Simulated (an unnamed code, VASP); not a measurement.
Two plane-wave programs on Si2SnB3

```
Si Sn B
1.0
     3.38716    0.00000    0.00000
    -1.69358    2.93337    0.00000
     0.00000    0.00000    8.38541
Si Sn B
2 1 3
Direct
  0.66667 0.33333 0.87400
  0.66667 0.33333 0.27452
  0.33333 0.66667 0.62096
  0.00000 0.00000 0.24248
  0.00000 0.00000 0.03825
  0.33333 0.66667 0.94979
```

Change from the starting cell: species swapped into the Pr2In3Cu type (P3m1, No. 156).

Alike in both runs: functional PBE; k mesh 6 × 6 × 2; occupations gaussian, width 0.1 eV; no spin polarisation.

The unnamed code relaxed the structure, and its values are those at the end. VASP's run is a single point on that final structure, the one shown.

|  | VASP | unnamed code |
| --- | --- | --- |
| version | VASP 6.6.1 | unnamed code |
| potentials or method | VASP PAW PBE potentials, release 64 (Si, Sn_d, B) | scalar-relativistic, plane waves, PAW |
| plane-wave cutoff (eV) | 520 | 420 |
| valence electrons in the cell | 31 | 31 |

The unnamed code gave:

- gap on the k mesh at the Fermi level (eV): none
- pressure (GPa): 0.1
- rms of the force components (eV/Å): 0.005

**Question.** What did VASP give for the same quantities?

**Answer.** gap on the k mesh at the Fermi level (eV): none; pressure (GPa): 0.0; rms of the force components (eV/Å): 0.007.

A gap of «none» marks a metal or a gap that the smearing closes.

The k mesh is coarse, so the values compare programs but aren't converged.

Cost of the runs:

- unnamed code: 54 s of wall time on 1 thread of an Intel Xeon at 2.5 GHz (Skylake/Cascade Lake), started by `dft run input.yaml --threads 1 --pin off --max-ram 2560MiB --backend cpu --events-out ev --progress --plain --runs-dir out`.

Each run was timed once on a host shared with other jobs, which can slow it. The unnamed code's time covers its whole relaxation, of 10 steps. The unnamed code was a development build.
